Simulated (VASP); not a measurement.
# Cu3Ni (Fm-3m) in VASP: single point with PBE

Aim: the single point of Cu3Ni with PBE.

Program: VASP 6.6.1. These are calculated values, not measurements. Logs are shortened: lines on timing, memory, paths and dates and some standing lists are left out, and cuts for length are marked.

**1. The cell of the first run**

It takes space group Fm-3m (No. 225, cubic). Conventional cell: a = 5.839 Å, b = 5.839 Å, c = 5.839 Å, α = 90.00°, β = 90.00°, γ = 90.00°. Cu (site symmetry -43m) has 10 Cu at 2.53 to 2.92 Å and 4 Ni at 2.53 Å within 3.3 Å. Within 3.3 Å of Cu (site symmetry m-3m) lie 8 Cu at 2.53 Å and 6 Ni at 2.92 Å. Within 3.3 Å of Ni (site symmetry m-3m) lie 14 Cu at 2.53 to 2.92 Å.

**2. Single point, PBE, collinear spin, ferromagnetic start**

Contents of INCAR:

```
SYSTEM = Cu3Ni
PREC = Accurate
ENCUT = 520
EDIFF = 1E-7
ISMEAR = 0
SIGMA = 0.1
LREAL = .FALSE.
LASPH = .TRUE.
NELM = 150
ALGO = Fast
ISIF = 2
LWAVE = .FALSE.
LCHARG = .TRUE.
ISPIN = 2
MAGMOM = 0 0 0 2
LORBIT = 11
LMAXMIX = 4
GGA = PE
LELF = .TRUE.
LVHAR = .TRUE.
NBANDS = 34
```

Contents of KPOINTS:

```
regular mesh
0
G
  6 6 6
  0 0 0
```

Contents of POSCAR:

```
Cu3Ni
1.0
    0.0000000000      2.9194932100      2.9194932100
    2.9194932100      0.0000000000      2.9194932100
    2.9194932100      2.9194932100      0.0000000000
Cu Ni
3 1
Direct
    0.2500000000      0.2500000000      0.2500000000
    0.7500000000      0.7500000000      0.7500000000
    0.5000000000      0.5000000000      0.5000000000
    0.0000000000      0.0000000000      0.0000000000
```

Potentials or basis: VASP PAW PBE potentials, release 64 (Cu, Ni).

Run with:

```bash
$ cat potpaw_PBE.64/Cu/POTCAR potpaw_PBE.64/Ni/POTCAR > POTCAR
$ mpirun -np 1 vasp_std > vasp.out
```

OUTCAR:

```text
SYSTEM = Cu3Ni
   PREC = Accurate
   ENCUT = 520
   EDIFF = 1E-7
   ISMEAR = 0
   LREAL = .FALSE.
   LASPH = .TRUE.
   NELM = 150
   ISIF = 2
   ISPIN = 2
   LORBIT = 11
   GGA = PE

 ion  position               nearest neighbor table
   1  0.250  0.250  0.250-   4 2.53   4 2.53   4 2.53   3 2.53   3 2.53   3 2.53   4 2.53   3 2.53

   2  0.750  0.750  0.750-   3 2.53   3 2.53   3 2.53   4 2.53   4 2.53   4 2.53   4 2.53   3 2.53

   3  0.500  0.500  0.500-   1 2.53   1 2.53   1 2.53   2 2.53   2 2.53   2 2.53   2 2.53   1 2.53
                             4 2.92   4 2.92   4 2.92   4 2.92   4 2.92   4 2.92
   4  0.000  0.000  0.000-   2 2.53   2 2.53   2 2.53   1 2.53   1 2.53   1 2.53   2 2.53   1 2.53
                             3 2.92   3 2.92   3 2.92   3 2.92   3 2.92   3 2.92

  LATTYP: Found a face centered cubic cell.
 ALAT       =     5.8389864200

  Lattice vectors:

 A1 = (   0.0000000000,   2.9194932100,   2.9194932100)
 A2 = (   2.9194932100,   0.0000000000,   2.9194932100)
 A3 = (   2.9194932100,   2.9194932100,   0.0000000000)

Analysis of symmetry for initial positions (statically):
=====================================================================
 Subroutine PRICEL returns:
 Original cell was already a primitive cell.

 Routine SETGRP: Setting up the symmetry group for a
 face centered cubic supercell.

 Subroutine GETGRP returns: Found 48 space group operations
 (whereof 48 operations were pure point group operations)
 out of a pool of 48 trial point group operations.

The static configuration has the point symmetry O_h .

Analysis of symmetry for dynamics (positions and initial velocities):
=====================================================================
 Subroutine PRICEL returns:
 Original cell was already a primitive cell.

 Routine SETGRP: Setting up the symmetry group for a
 face centered cubic supercell.

 Subroutine GETGRP returns: Found 48 space group operations
 (whereof 48 operations were pure point group operations)
 out of a pool of 48 trial point group operations.

The dynamic configuration has the point symmetry O_h .

Analysis of structural, dynamic, and magnetic symmetry:
=====================================================================
 Subroutine PRICEL returns:
 Original cell was already a primitive cell.

 Routine SETGRP: Setting up the symmetry group for a
 face centered cubic supercell.

 Subroutine GETGRP returns: Found 48 space group operations
 (whereof 48 operations were pure point group operations)
 out of a pool of 48 trial point group operations.

The overall configuration has the point symmetry O_h .

 Subroutine INISYM returns: Found 48 space group operations
 (whereof 48 operations are pure point group operations),
 and found     1 'primitive' translations

----------------------------------------------------------------------------------------

                                     Primitive cell

  volume of cell :      49.7683

  direct lattice vectors                    reciprocal lattice vectors
     0.000000000  2.919493210  2.919493210    -0.171262601  0.171262601  0.171262601
     2.919493210  0.000000000  2.919493210     0.171262601 -0.171262601  0.171262601
     2.919493210  2.919493210  0.000000000     0.171262601  0.171262601 -0.171262601

  length of vectors
     4.128786893  4.128786893  4.128786893     0.296635526  0.296635526  0.296635526

  position of ions in fractional coordinates (direct lattice)
     0.250000000  0.250000000  0.250000000
     0.750000000  0.750000000  0.750000000
     0.500000000  0.500000000  0.500000000
     0.000000000  0.000000000  0.000000000

  ion indices of the primitive-cell ions
   primitive index   ion index
                 1           1
                 2           2
                 3           3
                 4           4

----------------------------------------------------------------------------------------

 KPOINTS: regular mesh

Automatic generation of k-mesh.
 Grid dimensions read from file:
 generate k-points for:    6    6    6

 Generating k-lattice:

  Cartesian coordinates                     Fractional coordinates (reciprocal lattice)
    -0.028543767  0.028543767  0.028543767     0.166666667  0.000000000  0.000000000
     0.028543767 -0.028543767  0.028543767     0.000000000  0.166666667  0.000000000
     0.028543767  0.028543767 -0.028543767     0.000000000  0.000000000  0.166666667

  Length of vectors
     0.049439254  0.049439254  0.049439254

  Shift w.r.t. Gamma in fractional coordinates (k-lattice)
     0.000000000  0.000000000  0.000000000

 Subroutine IBZKPT returns following result:
 ===========================================

 Found     16 irreducible k-points:

 Following reciprocal coordinates:
            Coordinates               Weight
  0.000000  0.000000  0.000000      1.000000
  0.166667  0.000000  0.000000      8.000000
  0.333333  0.000000  0.000000      8.000000
  0.500000  0.000000  0.000000      4.000000
  0.166667  0.166667  0.000000      6.000000
  0.333333  0.166667  0.000000     24.000000
[... 8 lines left out ...]
 -0.333333  0.333333  0.166667     24.000000
 -0.333333  0.500000  0.166667     12.000000
   k-points           NKPTS =     16   k-points in BZ     NKDIM =     16   number of bands    NBANDS=     34
   number of dos      NEDOS =    301   number of ions     NIONS =      4
   total plane-waves  NPLWV =  32768
   dimension x,y,z NGX =    32 NGY =   32 NGZ =   32
   dimension x,y,z NGXF=    64 NGYF=   64 NGZF=   64
   ions per type =               3   1
   NGX,Y,Z   is equivalent  to a cutoff of  12.88, 12.88, 12.88 a.u.
   NGXF,Y,Z  is equivalent  to a cutoff of  25.77, 25.77, 25.77 a.u.
 SYSTEM =  Cu3Ni
   PREC   = accura    normal or accurate (medium, high low for compatibility)
   ISTART =      0    job   : 0-new  1-cont  2-samecut
   ICHARG =      2    charge: 1-file 2-atom 10-const
   ISPIN  =      2    spin polarized calculation?
   LNONCOLLINEAR =      F non collinear calculations
   LSORBIT =      F    spin-orbit coupling
   LASPH  =      T    aspherical Exc in radial PAW
   ENCUT  =  520.0 eV  38.22 Ry    6.18 a.u.   7.68  7.68  7.68*2*pi/ulx,y,z
   NELM   =    150;   NELMIN=  2; NELMDL= -5     # of ELM steps
   EDIFF  = 0.1E-06   stopping-criterion for ELM
   LREAL  =      F    real-space projection
   EDIFFG = 0.1E-05   stopping-criterion for IOM
   NSW    =      0    number of steps for IOM
   IBRION =     -1    ionic relax: 0-MD 1-quasi-New 2-CG
   NFREE  =      0    steps in history (QN), initial steepest desc. (CG)
   ISIF   =      2    stress and relaxation
   ISYM   =      2    0-nonsym 1-usesym 2-fastsym
   POTIM  = 0.5000    time-step for ionic-motion
   TEBEG  =    0.0;   TEEND  =   0.0 temperature during run
   PSTRESS=    0.0 pullay stress
   NELECT =      43.0000    total number of electrons
   NUPDOWN=      -1.0000    fix difference up-down
   EMIN   =  10.00;   EMAX   =-10.00  energy-range for DOS
   EFERMI =   0.00;   METHOD = LEGACY
   ISMEAR =     0;   SIGMA  =   0.10  broadening in eV -4-tet -1-fermi 0-gaus
   EFERMI_NEDOS =   21; number of points for ismear=-14 and -15
   IALGO  =     68    algorithm
   IMIX   =      4    mixing-type and parameters
     AMIX     =   0.40;   BMIX     =  1.00
     AMIX_MAG =   1.60;   BMIX_MAG =  1.00
  volume/ion in A,a.u.               =      12.44        83.96
  Fermi-wavevector in a.u.,A,eV,Ry     =   1.559242  2.946540 33.078967  2.431236
  Thomas-Fermi vector in A             =   2.662629
   LORBIT       =     11    0 simple, 1 ext, 2 COOP (PROOUT), +10 PAW based schemes
   GGA     = PE    functional components
   LHFCALC =     F    Hartree Fock is set to
   AEXX    =    0.0000 exact exchange contribution
   IVDW    =     0    specifies the selected vdW correction
   LEPSILON=     F    determine dielectric tensor
   LRPA    =     F    only Hartree local field effects (RPA)
 spin polarized calculation
 RMM-DIIS sequential band-by-band and
 Gauss-broadening in eV      SIGMA  =   0.10
  energy-cutoff  :      520.00
  volume of cell :       49.77
 maximum number of plane-waves:      1363
   NGX = 15   NGY = 15   NGZ = 15

 number of electron      42.9999974 magnetization       0.0000506

 number of electron      42.9999974 magnetization      -0.0000025

 Free energy of the ion-electron system (eV)
  ---------------------------------------------------
  ext. energy  EPLUGINS =         0.00000000
  ---------------------------------------------------
  free energy    TOTEN  =       -16.40453934 eV

  energy without entropy =      -16.39188205  energy(sigma->0) =      -16.39821069

 E-fermi :   6.8775     XC(G=0): -12.4347

 val. band max:        6.8724107815   @ k =  -0.3333   0.3333   0.0000
 cond. band min:       6.9611529916   @ k =  -0.3333   0.5000   0.1667
 fundamental gap:      0.0887422101
 Fermi energy:         6.8775072191

 spin component 1

 k-point     1 :       0.0000    0.0000    0.0000
  band No.  band energies     occupation
      1      -1.6348      1.00000
      2       2.9651      1.00000
      3       2.9651      1.00000
      4       3.6432      1.00000
      5       3.6432      1.00000
      6       3.6432      1.00000
[... 565 lines left out ...]
     32      23.2830      0.00000
     33      23.7583      0.00000
 Fermi energy:         6.8775072191

 spin component 2

 k-point     1 :       0.0000    0.0000    0.0000
  band No.  band energies     occupation
      1      -1.6348      1.00000
      2       2.9651      1.00000
      3       2.9651      1.00000
      4       3.6432      1.00000
      5       3.6432      1.00000
      6       3.6432      1.00000
[... 565 lines left out ...]
     32      23.2825      0.00000
     33      23.8150      0.00000
 [bands above 33 left out]

------------------------ aborting loop because EDIFF is reached ----------------------------------------

  FORCE on cell =-STRESS in cart. coord.  units (eV):
  Direction    XX          YY          ZZ          XY          YZ          ZX
  --------------------------------------------------------------------------------------
  -------------------------------------------------------------------------------------
  Total       -2.5225954     -2.5225954     -2.5225954      0.0000000     -0.0000000      0.0000000
  in kB      -81.2093021    -81.2093021    -81.2093021      0.0000000     -0.0000000      0.0000000
  external PRESSURE =     -81.2093021 kB  Pullay stress =       0.0000000 kB

 VOLUME and BASIS-vectors are now :
 -----------------------------------------------------------------------------
  energy-cutoff  :      520.00
  volume of cell :       49.77
      direct lattice vectors                 reciprocal lattice vectors
     0.000000000  2.919493210  2.919493210    -0.171262601  0.171262601  0.171262601
     2.919493210  0.000000000  2.919493210     0.171262601 -0.171262601  0.171262601
     2.919493210  2.919493210  0.000000000     0.171262601  0.171262601 -0.171262601

 POSITION                                       TOTAL-FORCE (eV/Angst)
 -----------------------------------------------------------------------------------
      1.45975      1.45975      1.45975        -0.000000     -0.000000     -0.000000
      4.37924      4.37924      4.37924         0.000000      0.000000      0.000000
      2.91949      2.91949      2.91949         0.000000      0.000000      0.000000
      0.00000      0.00000      0.00000         0.000000      0.000000      0.000000
 -----------------------------------------------------------------------------------
    total drift:                                0.000000     -0.000000      0.000000

  FREE ENERGIE OF THE ION-ELECTRON SYSTEM (eV)
  ---------------------------------------------------
  free  energy   TOTEN  =       -16.4045393401 eV

  energy  without entropy=      -16.3918820472  energy(sigma->0) =      -16.39821069

 total charge

# of ion       s       p       d       tot
------------------------------------------
    1        0.437   0.347   9.163   9.947
    2        0.437   0.347   9.163   9.947
    3        0.416   0.352   9.165   9.933
    4        0.415   0.358   8.372   9.144
--------------------------------------------------
tot          1.706   1.403  35.863  38.972

 magnetization (x)

# of ion       s       p       d       tot
------------------------------------------
    1        0.000  -0.000   0.000   0.000
    2        0.000  -0.000   0.000   0.000
    3        0.000  -0.000   0.000   0.000
    4       -0.000  -0.000   0.000   0.000
--------------------------------------------------
tot          0.000  -0.000   0.000   0.000
```

It took 73 s on 1 thread of Intel Xeon Platinum 8259CL at 2.50GHz (Skylake/Cascade Lake), shared host; peak memory 0.22 GiB.

What came out:

| Property | Result |
| --- | --- |
| Free energy | -16.4045 eV |
| Pressure | -8.1 GPa |
| Net moment | 0.00 μB per cell |
| Valence electrons inside the program's atomic spheres | Cu 9.95, 9.93; Ni 9.14 |

Caveat: the starting moments collapsed, and a magnetic state may lie lower.
